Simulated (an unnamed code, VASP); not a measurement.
Bi2Te3 in VASP and in the unnamed code

The input INCAR:

```
PREC = Accurate ; ENCUT = 520
EDIFF = 1E-8 ; ISMEAR = -1
SIGMA = 0.08 ; LREAL = False
LASPH = True ; NELM = 80
ALGO = Normal ; ISIF = 2
LWAVE = False ; LCHARG = False
GGA = PS ; LEFG = True
NBANDS = 32
```

The input KPOINTS:

```
regular mesh
0
Gamma
  7 7 7
```

The input POSCAR:

```
Bi2Te3
1.0
    2.1930005584      1.2661294627     10.0640133000
   -2.1930005584      1.2661294627     10.0640133000
    0.0000000000     -2.5322589254     10.0640133000
Bi Te
2 3
Direct
    0.4000000000      0.4000000000      0.4000000000
    0.6000000000      0.6000000000      0.6000000000
    0.0000000000      0.0000000000      0.0000000000
    0.2095000000      0.2095000000      0.2095000000
    0.7905000000      0.7905000000      0.7905000000
```

Input for the unnamed code:

```yaml
crystal:
  lattice:
    - [2.1930005584, 1.2661294627, 10.0640133]
    - [-2.1930005584, 1.2661294627, 10.0640133]
    - [0.0, -2.5322589254, 10.0640133]
  atoms:
    - { symbol: Bi, position: [0.4, 0.4, 0.4] }
    - { symbol: Bi, position: [0.6, 0.6, 0.6] }
    - { symbol: Te, position: [0.0, 0.0, 0.0] }
    - { symbol: Te, position: [0.2095, 0.2095, 0.2095] }
    - { symbol: Te, position: [0.7905, 0.7905, 0.7905] }
kpoints:
  mp_grid: { grid: [7, 7, 7] }
scf:
  occupations: { method: fermi_dirac, width: 0.08 }
hamiltonian:
  xc: pbesol
  pseudopotentials: { kind: all_electron, datasets: crystal }
output:
  forces: true
  stress: true
  eigenvalues: true
  efg: { contact_densities: true }
```

Change from the starting cell: zz strain of -1 %, crystal datasets.

Alike in both runs: task electric field gradients; functional PBEsol; k mesh 7 × 7 × 7; occupations fermi-dirac, width 0.08 eV; no spin polarisation.

|  | VASP | unnamed code |
| --- | --- | --- |
| version | VASP 6.6.1 | unnamed code |
| potentials or method | VASP PAW PBE potentials, release 64 (Bi_d, Te), cutoff 520 eV | all-electron PAW with datasets made for the crystal, scalar-relativistic |

The unnamed code gave:

- pressure (GPa): 0.0
- rms of the force components (eV/Å): 0.012
- size of Vzz on the site where it differs most (V/Å²): 88.3

Q: Which values does VASP return?

A: Pressure (GPa): 0.0; rms of the force components (eV/Å): 0.005; size of Vzz on the site where it differs most (V/Å²): 83.7.

VASP's potentials were made for PBE, not for PBEsol. Atom by atom the forces differ by 0.007 eV/Å (rms over components). The unnamed code ran all-electron here, and VASP with PAW potentials.

Spin-orbit coupling is off throughout.

Time and hardware:

- unnamed code: 8.1 s of wall time on 2 threads of an Intel Xeon 6975P-C (Granite Rapids), started by `dft run input.yaml --threads 2 --pin off --max-ram 8192MiB --backend cpu --events-out ev --progress --plain --runs-dir out`.

Each time is that of a single run on a host shared with other jobs, which can slow it. A run may also have computed things that aren't shown. The unnamed code was a development build.
